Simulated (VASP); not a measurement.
Here is a VASP 6.6.1 calculation.

Contents of INCAR:

```
SYSTEM = W8C9F3
  ALGO = Normal
  EDIFF = 1E-6
  ENCUT = 1010
  GGA = PS
  GGA_COMPAT = .FALSE.
  ISIF = 2
  ISMEAR = -1
  LASPH = .TRUE.
  LCHARG = .TRUE.
  LELF = .TRUE.
  LREAL = Auto
  LVHAR = .TRUE.
  LWAVE = .FALSE.
  NBANDS = 100
  NELM = 120
  NELMDL = -8
  PREC = Accurate
  SIGMA = 0.15
```

Contents of KPOINTS:

```
k-points
0
G
  3 3 1
  0 0 0
```

File POSCAR:

```
W8C9F3
1.0
    5.7763200000      0.0000000000      0.0000000000
   -2.8881600000      5.0024400000      0.0000000000
    0.0000000000      0.0000000000     16.2384600000
W C F
8 9 3
Direct
    0.0000000000      0.0000000000      0.0615822000
   -0.0002872976      0.0002818187      0.2362581150
    0.0000000000      0.5000000000      0.0615822000
   -0.0002806071      0.4994226507      0.2362598802
    0.5000000000      0.0000000000      0.0615822000
    0.5005793599      0.0002885826      0.2362594150
    0.5000000000      0.5000000000      0.0615822000
    0.5000052304      0.4999993335      0.2355090484
    0.3333543381      0.1667141916      0.1421092032
    0.3322358725      0.1644321762      0.3041761852
    0.3333603091      0.6666459287      0.1421096108
    0.3322092027      0.6677645521      0.3041774170
    0.8333339719      0.1666663307      0.1433949813
    0.8333423670      0.1666612996      0.3142750458
    0.8332854117      0.6666371013      0.1421084327
    0.8355707920      0.6677980707      0.3041761200
   -0.1666409073      0.1666582172      0.4072945489
   -0.2934401952     -0.0832335330      0.4385341375
    0.0832597841      0.2897455512      0.4385283002
   -0.2897230147      0.2934681675      0.4385345549
```

Potentials or basis: VASP PAW PBE potentials, release 64 (W_sv, C_h, F_h).

Command:

```sh
$ cat potpaw_PBE.64/W_sv/POTCAR potpaw_PBE.64/C_h/POTCAR potpaw_PBE.64/F_h/POTCAR > POTCAR
$ mpirun -np 1 vasp_std > vasp.out
```

Task: Predict the largest force.

Result: 0.231 eV/Å.

Task: Estimate the band gap on the k mesh.

Result: Zero (an odd number of electrons rules out a gap without spin polarisation).

Forces on the atoms (eV/Å):
```
W   -0.105  0.061 -0.005
W   -0.016  0.009 -0.011
W    0.000 -0.121 -0.005
W    0.000 -0.019 -0.011
W    0.105  0.060 -0.005
W    0.017  0.010 -0.011
W    0.000  0.000 -0.231
W    0.000  0.000 -0.036
C    0.000  0.000  0.000
C    0.000  0.002  0.081
C    0.000  0.000  0.000
C    0.001 -0.001  0.081
C    0.000  0.000 -0.003
C    0.000  0.000  0.054
C    0.000  0.000  0.000
C   -0.001 -0.001  0.081
C    0.000  0.000 -0.058
F    0.003 -0.072  0.026
F    0.061  0.039  0.026
F   -0.064  0.033  0.026
```

Caveat: the k points lie up to 0.42 Å⁻¹ apart, too coarse for converged energies and pressures of a metal; there is no dipole correction, which matters where the two faces differ; the PAW data sets were made with another functional, which shifts forces and pressure a little; spin-orbit coupling is left out, which moves the levels of the heavy elements; an odd number of electrons without spin polarisation forces a metal; a magnetic or distorted state may lie lower.

The PBEsol single point behind this (20 atoms in its input) took 37 min of wall time on one MPI rank of Intel Xeon Platinum 8488C (Sapphire Rapids). The host was shared with other jobs.
